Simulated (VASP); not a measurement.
The system is PmBi.

```
Pm Bi
1.0
     4.12114    0.00000    0.00000
     0.00000    4.12114    0.00000
     0.00000    0.00000    4.12114
Pm Bi
1 1
Direct
  0.00000 0.00000 0.00000
  0.50000 0.50000 0.50000
```

Base run:

* Program: VASP 6.6.1
* Functional: PBE
* Potentials or basis: VASP PAW PBE potentials, release 64 (Pm, Bi_d)
* Cutoff: 600 eV
* k mesh: 8 × 8 × 8
* Occupations: gaussian, width 0.05 eV
* Spin: collinear spin, ferromagnetic start
* Starting moments: [4.0, 0.0] μB
* Hubbard terms: Pm f U = 6.0 eV

Its results: pressure -1.6 GPa; net moment 4.87 μB per cell; site moments Pm +4.57; Bi +0.02 μB.

The run is repeated on the same cell with these changes: moments at the start from [4.0, 0.0] to [5.43, -0.01]. What comes out?

Pressure -4.3 GPa; net moment 4.46 μB per cell; site moments Pm +4.18; Bi -0.04 μB.

Caveats: the magnetic or orbital state may not be the lowest; the U is typed as a test and isn't derived for this compound; the cell stands under tension (at least some runs).

Timing: of two timed runs behind this (PBE+U single point; inputs of 2 atoms), the shorter took 7.5 min of wall time and the longer 9.9 min, on one MPI rank of Intel Xeon 8259CL. Launch command: `mpirun -np 1 vasp_std > vasp.out`. The hosts were shared with other jobs.
